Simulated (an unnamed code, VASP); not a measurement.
# TlCrF4 in VASP and in the unnamed code

The input INCAR:

```
PREC = Accurate
ENCUT = 700
EDIFF = 1E-7
ISMEAR = 0
SIGMA = 0.15
LREAL = False
LASPH = True
NELM = 200
ALGO = Normal
ISIF = 3
LWAVE = False
LCHARG = False
ISPIN = 2
MAGMOM = 3 0 0 0 0 0
LORBIT = 11
LMAXMIX = 4
GGA = PE
IBRION = 2
NSW = 36
EDIFFG = -0.08
GGA_COMPAT = False
NELMIN = 4
```

The input KPOINTS:

```
regular mesh
0
Gamma
  3 3 3
```

File POSCAR:

```
TlCrF4
1.0
   -3.0553768200      3.0553768200      2.5135615300
    3.0553768200     -3.0553768200      2.5135615300
    3.0553768200      3.0553768200     -2.5135615300
Cr Tl F
1 1 4
Direct
    0.5000000000      0.5000000000      0.0000000000
    0.0000000000      0.0000000000      0.0000000000
    0.0000000000      0.3152448500      0.3152448500
    0.0000000000      0.6847551500      0.6847551500
    0.3152448500      0.0000000000      0.3152448500
    0.6847551500      0.0000000000      0.6847551500
```

Input for the unnamed code:

```yaml
crystal:
  lattice:
    - [-3.05537682, 3.05537682, 2.51356153]
    - [3.05537682, -3.05537682, 2.51356153]
    - [3.05537682, 3.05537682, -2.51356153]
  atoms:
    - { symbol: Cr, position: [0.5, 0.5, 0.0], spin: 3.0 }
    - { symbol: Tl, position: [0.0, 0.0, 0.0] }
    - { symbol: F, position: [0.0, 0.31524485, 0.31524485] }
    - { symbol: F, position: [0.0, 0.68475515, 0.68475515] }
    - { symbol: F, position: [0.31524485, 0.0, 0.31524485] }
    - { symbol: F, position: [0.68475515, 0.0, 0.68475515] }
basis:
  ecutwfc: 420
kpoints:
  mp_grid: { grid: [3, 3, 3] }
hamiltonian:
  xc: pbe
scf:
  occupations: { method: gaussian, width: 0.15 }
  lower_state_search: "off"
output:
  forces: true
  stress: true
  eigenvalues: true
  populations: true
magnetization:
  spin_polarized: true
relax:
  adjacent_minimum: "off"
  f_tol: 0.08
  max_steps: 16
  cell: { stress_tol: 0.8 }
```

Alike in both runs: task relaxation of cell and atoms; functional PBE; k mesh 3 × 3 × 3; occupations gaussian, width 0.15 eV; collinear spin.

|  | VASP | unnamed code |
| --- | --- | --- |
| version | VASP 6.6.1 | unnamed code |
| potentials or method | VASP PAW PBE potentials, release 64 (Cr_sv, Tl_d, F) | scalar-relativistic, plane waves, PAW |
| plane-wave cutoff (eV) | 700 | 420 |
| valence electrons in the cell | 55 | 55 |

The unnamed code gave:

```
gap on the k mesh at the Fermi level, each at its own relaxed structure (eV)  : none
net moment per atom (μB)                                                      : 0.83
size of the moment on the site where the two differ most (μB)                 : 4.63
relaxed volume (Å³/atom)                                                      : 24.65
relaxed length of the cell vector where the two differ most in proportion (Å) : 5.777
```

Question: Which values does VASP return?

Answer: gap on the k mesh at the Fermi level, each at its own relaxed structure (eV): none; net moment per atom (μB): 0.83; size of the moment on the site where the two differ most (μB): 3.96; relaxed volume (Å³/atom): 22.55; relaxed length of the cell vector where the two differ most in proportion (Å): 5.602.

Site moments also hang on the region over which each program counts them. A gap of «none» marks a metal or a gap that the smearing closes.

The k mesh is coarse, so the values compare programs but aren't converged. Neither program's run includes spin-orbit coupling. Noted on VASP's run: the volume moved by over 15 %.

Time and hardware:

- unnamed code: 28 s of wall time on 1 thread of an Intel Xeon 6975P-C (Granite Rapids), started by `dft run input.yaml --threads 1 --pin off --max-ram 2560MiB --backend cpu --events-out ev --progress --plain --runs-dir out`.

Each time is that of a single run on a shared host, so it is rough. The unnamed code's time covers its whole relaxation, of 15 steps. The unnamed code was a development build. These times show the scale of the cost.
